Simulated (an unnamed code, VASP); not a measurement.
# Two plane-wave programs on H2S

INCAR

```
SYSTEM = H2S
ALGO = Normal
DIPOL = 0.5 0.5 0.584
EDIFF = 1E-6
ENCUT = 1000
GGA = PE
GGA_COMPAT = .False.
IDIPOL = 3
ISIF = 2
ISMEAR = 0
IVDW = 12
LASPH = .True.
LCHARG = .False.
LDIPOL = .True.
LREAL = .False.
LWAVE = .False.
NBANDS = 11
NELM = 120
NELMDL = -8
PREC = Accurate
SIGMA = 0.1
```

Contents of KPOINTS:

```
k-points
0
Gamma
  3 3 1
  0 0 0
```

POSCAR

```
H2S
1.0
    8.0601468051      0.0000000000      0.0000000000
   -4.0300734025      6.9802918914      0.0000000000
    0.0000000000      0.0000000000     24.1395764426
S H
1 2
Direct
    0.3932645367      0.1591133631      0.5884732150
    0.3820635975      0.3154242074      0.5708964184
    0.5874755240      0.2661237092      0.5911535234
```

Input for the unnamed code:

```yaml
crystal:
  lattice:
    - [8.0601468051, 0.0, 0.0]
    - [-4.0300734025, 6.9802918914, 0.0]
    - [0.0, 0.0, 24.1395764426]
  atoms:
    - { symbol: S, position: [0.3932645367, 0.1591133631, 0.588473215] }
    - { symbol: H, position: [0.3820635975, 0.3154242074, 0.5708964184] }
    - { symbol: H, position: [0.587475524, 0.2661237092, 0.5911535234] }
basis:
  ecutwfc: 420
kpoints:
  mp_grid: { grid: [3, 3, 1] }
hamiltonian:
  xc: pbe
  dispersion: d3bj
scf:
  occupations: { method: gaussian, width: 0.1 }
output:
  forces: true
  eigenvalues: true
  write_density: true
  volumetric_format: npy
efield:
  axis: 3
  dipole_correction: true
  ramp_width: 0.04
```

Alike in both runs: task single point; functional PBE; dispersion D3(BJ); k mesh 3 × 3 × 1; occupations gaussian, width 0.1 eV; no spin polarisation.

```csv
,VASP,unnamed code
version,VASP 6.6.1,unnamed code
potentials or method,"VASP PAW PBE potentials, release 64 (S, H_h)","scalar-relativistic, plane waves, PAW"
plane-wave cutoff (eV),1000,420
valence electrons in the cell,8,8
```

|  | VASP | unnamed code | unnamed code less VASP |
| --- | --- | --- | --- |
| gap on the k mesh at the Fermi level (eV) | 4.99 | 4.96 | -0.028 |
| rms of the force components (eV/Å) | 0.321 | 0.275 | -0.0464 |

Atom by atom the forces differ by 0.051 eV/Å (rms over components).

How long it took:

|  | unnamed code | VASP |
| --- | --- | --- |
| wall time | 2.1 s | not given |
| run on | 4 threads | 1 core |
| processor | Intel Xeon 6975P-C (Granite Rapids) | Intel Xeon Platinum 8375C (Ice Lake) |
| launch command | `dft run input.yaml --threads 4 --pin off --max-ram 10240MiB --backend cpu --events-out ev --progress --plain --runs-dir out` | `mpirun -np 1 vasp_std > vasp.out` |

Each run was timed once on a shared host, so it is rough. A time includes anything else that the run computed. The unnamed code was a development build.
